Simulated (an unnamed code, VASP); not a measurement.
SrMo: VASP beside the unnamed code

File INCAR:

```
SYSTEM = SrMo
  PREC = Accurate
  ENCUT = 520
  EDIFF = 1E-6
  ISMEAR = 0
  SIGMA = 0.1
  LREAL = .False.
  LASPH = .True.
  NELM = 80
  ALGO = Normal
  ISIF = 2
  LWAVE = .False.
  LCHARG = .False.
  GGA = PE
  NBANDS = 32
```

File KPOINTS:

```
Automatic mesh
0
Gamma
  4 4 4
  0 0 0
```

POSCAR

```
SrMo
1.0
    2.3955114825     -5.6338881162      0.0000000000
    2.3955114825      5.6338881162      0.0000000000
    0.0000000000      0.0000000000      4.0812417849
Sr Mo
2 2
Direct
    0.6400000000      0.3600000000      0.2500000000
    0.3600000000      0.6400000000      0.7500000000
    0.9300000000      0.0700000000      0.2500000000
    0.0700000000      0.9300000000      0.7500000000
```

Input for the unnamed code:

```yaml
crystal:
  lattice:
    - [2.3955114825, -5.6338881162, 0.0]
    - [2.3955114825, 5.6338881162, 0.0]
    - [0.0, 0.0, 4.0812417849]
  atoms:
    - { symbol: Sr, position: [0.64, 0.36, 0.25] }
    - { symbol: Sr, position: [0.36, 0.64, 0.75] }
    - { symbol: Mo, position: [0.93, 0.07, 0.25] }
    - { symbol: Mo, position: [0.07, 0.93, 0.75] }
basis:
  ecutwfc: 420
kpoints:
  mp_grid: { grid: [4, 4, 4] }
hamiltonian:
  xc: pbe
scf:
  occupations: { method: gaussian, width: 0.1 }
  lower_state_search: "off"
output:
  forces: true
  stress: true
  eigenvalues: true
```

Alike in both runs: task single point; functional PBE; k mesh 4 × 4 × 4; occupations gaussian, width 0.1 eV; no spin polarisation.

|  | VASP | unnamed code |
| --- | --- | --- |
| version | VASP 6.6.1 | unnamed code |
| potentials or method | VASP PAW PBE potentials, release 64 (Sr_sv, Mo_sv) | scalar-relativistic, plane waves, PAW |
| plane-wave cutoff (eV) | 520 | 420 |
| valence electrons in the cell | 48 | 48 |

The unnamed code gave:

| Property | Result |
| --- | --- |
| gap on the k mesh at the Fermi level (eV) | none |
| pressure (GPa) | 0.8 |
| traceless stress, the component that is largest in VASP (GPa) | -6.78 |
| rms of the force components (eV/Å) | 0.919 |

Q: Which values does VASP return?

A: gap on the k mesh at the Fermi level (eV): none; pressure (GPa): 1.0; traceless stress, the component that is largest in VASP (GPa): -6.78; rms of the force components (eV/Å): 0.912.

Atom by atom the forces differ by 0.008 eV/Å (rms over components). A gap of «none» marks a metal or a gap that the smearing closes.

The k mesh is coarse, so the values compare programs but aren't converged.

Run times:

|  | VASP | unnamed code |
| --- | --- | --- |
| wall time | not given | 3.7 s |
| run on | 1 core | 1 thread |
| processor | Intel Xeon 8259CL | Arm Neoverse V2 |
| launch command | `mpirun -np 1 vasp_std > vasp.out` | `dft run input.yaml --threads 1 --pin off --max-ram 2560MiB --backend cpu --events-out ev --progress --plain --runs-dir out` |

Each time is that of a single run on a host shared with other jobs, which can slow it. A time includes anything else that the run computed. The unnamed code was a development build. These times show the scale of the cost.
